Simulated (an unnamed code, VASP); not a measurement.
AlRu: VASP beside the unnamed code

```xyz
6
Lattice="0.0000 -2.9764 0.0000 0.0000 0.0000 -2.9764 8.9292 -0.9921 -0.9921" Properties=species:S:1:pos:R:3 pbc="T T T"
Al    2.2322    0.0000    0.0000
Al    5.2086    0.0000    0.0000
Al    8.1850    0.0000    0.0000
Ru    0.7440   -1.4882   -1.4882
Ru    3.7204   -1.4882   -1.4882
Ru    6.6968   -1.4882   -1.4882
```

Alike in both runs: task single point; functional PBEsol; k mesh 20 × 20 × 7; occupations gaussian, width 0.15 eV; no spin polarisation.

|  | VASP | unnamed code |
| --- | --- | --- |
| version | VASP 6.6.1 | unnamed code |
| potentials or method | VASP PAW PBE potentials, release 64 (Al, Ru_pv) | scalar-relativistic, plane waves, PAW |
| plane-wave cutoff (eV) | 520 | 420 |
| valence electrons in the cell | 51 | 57 |

```csv
,VASP,unnamed code,unnamed code less VASP
gap on the k mesh at the Fermi level (eV),none,none,-
rms of the force components (eV/Å),9.229,9.487,+0.2582
```

VASP's potentials were made for PBE, not for PBEsol. Atom by atom the forces differ by 0.259 eV/Å (rms over components). A gap of «none» marks a metal or a gap that the smearing closes. With one functional, cell and mesh, what is left measures potentials, basis and numerics. VASP's potentials hold 51 valence electrons a cell and the unnamed code's 57, so a difference there can come from the potentials and not from the codes.

Run times:

- unnamed code: 73 s of wall time on 2 threads of an Intel Xeon Platinum 8259CL (Skylake/Cascade Lake), started by `dft run input.yaml --threads 2 --pin off --max-ram 5120MiB --backend cpu --events-out ev --progress --plain --runs-dir out`.

Each run was timed once on a shared host, so it is rough. A run may also have computed things that aren't shown. The unnamed code was a development build.
